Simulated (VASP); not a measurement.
Input of a VASP 6.6.1 run:

The input INCAR:

```
SYSTEM = WC
PREC = Accurate
ENCUT = 600
EDIFF = 1E-6
ISMEAR = 1
SIGMA = 0.1
LREAL = .FALSE.
LASPH = .TRUE.
NELM = 120
ALGO = Normal
ISIF = 2
LWAVE = .FALSE.
LCHARG = .FALSE.
GGA = PS
NBANDS = 16
GGA_COMPAT = .FALSE.
```

File KPOINTS:

```
Automatic mesh
0
G
  11 11 11
  0 0 0
```

Contents of POSCAR:

```
WC
1.0
    0.0000000000      2.1926840000      2.1926840000
    2.1926840000      0.0000000000      2.1926840000
    2.1926840000      2.1926840000      0.0000000000
W C
1 1
Direct
    0.0000000000      0.0000000000      0.0000000000
    0.5000000000      0.5000000000      0.5000000000
```

Potentials or basis: VASP PAW PBE potentials, release 64 (W_sv, C).

Run with:

```bash
$ cat potpaw_PBE.64/W_sv/POTCAR potpaw_PBE.64/C/POTCAR > POTCAR
$ mpirun -np 1 vasp_std > vasp.out
```

Question: Estimate the pressure.

Answer: -9.1 GPa.

Question: Predict the band gap on the k mesh.

Answer: Zero (bands 9 and 10 overlap by 3.07 eV).

Caveat: the cell stands under tension; the PAW data sets were made with another functional, which shifts forces and pressure a little; spin-orbit coupling is left out, which moves the levels of the heavy elements.

The PBEsol single point behind this (2 atoms in its input) took 16 s of wall time on one MPI rank of Intel Xeon 8481C. The host was shared with other jobs.
